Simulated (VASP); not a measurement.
A run of VASP 6.6.1:

File INCAR:

```
SYSTEM = MnB7N8
  PREC = Accurate
  ENCUT = 600
  EDIFF = 1E-6
  ISMEAR = 0
  SIGMA = 0.05
  LREAL = .FALSE.
  LASPH = .TRUE.
  NELM = 200
  ALGO = Normal
  ISIF = 2
  LWAVE = .FALSE.
  LCHARG = .FALSE.
  ISPIN = 2
  MAGMOM = 4 0 0 0 0 0 0 0 0 0 0 0 0 0 0 0
  LORBIT = 11
  LMAXMIX = 4
  LDAU = .TRUE.
  LDAUTYPE = 2
  LDAUL = 2 -1 -1
  LDAUU = 3.5 0 0
  LDAUJ = 0 0 0
  LDAUPRINT = 1
  GGA = PS
  NBANDS = 55
  GGA_COMPAT = .FALSE.
```

KPOINTS

```
regular mesh
0
G
  4 4 4
  0 0 0
```

File POSCAR:

```
MnB7N8
1.0
    0.0000000000      3.6150000000      3.6150000000
    3.6150000000      0.0000000000      3.6150000000
    3.6150000000      3.6150000000      0.0000000000
Mn B N
1 7 8
Direct
    0.0000000000      0.0000000000      0.0000000000
    0.0021479947      0.0021479947      0.4978520053
    0.0021479947      0.4978520053      0.0021479947
    0.0021479947      0.4978520053      0.4978520053
    0.4978520053      0.0021479947      0.0021479947
    0.4978520053      0.0021479947      0.4978520053
    0.4978520053      0.4978520053      0.0021479947
    0.5000000000      0.5000000000      0.5000000000
    0.1369165872      0.1369165872      0.1369165872
    0.1369165872      0.1369165872      0.5892502384
    0.1369165872      0.5892502384      0.1369165872
    0.1262072466      0.6245975845      0.6245975845
    0.5892502384      0.1369165872      0.1369165872
    0.6245975845      0.1262072466      0.6245975845
    0.6245975845      0.6245975845      0.1262072466
    0.6245975845      0.6245975845      0.6245975845
```

Potentials or basis: VASP PAW PBE potentials, release 64 (Mn_pv, B, N).

Launch:

```sh
$ cat potpaw_PBE.64/Mn_pv/POTCAR potpaw_PBE.64/B/POTCAR potpaw_PBE.64/N/POTCAR > POTCAR
$ mpirun -np 1 vasp_std > vasp.out
```

Hardware: 1 thread of Intel(R) Xeon(R) Processor (Emerald Rapids), with other jobs on the host.

Estimate the wall time of this run.

Wall time 3 min on 1 thread of Intel(R) Xeon(R) Processor (Emerald Rapids), with other jobs on the host, peak memory 0.35 GiB. Counts: scf iterations 16, k points 8.
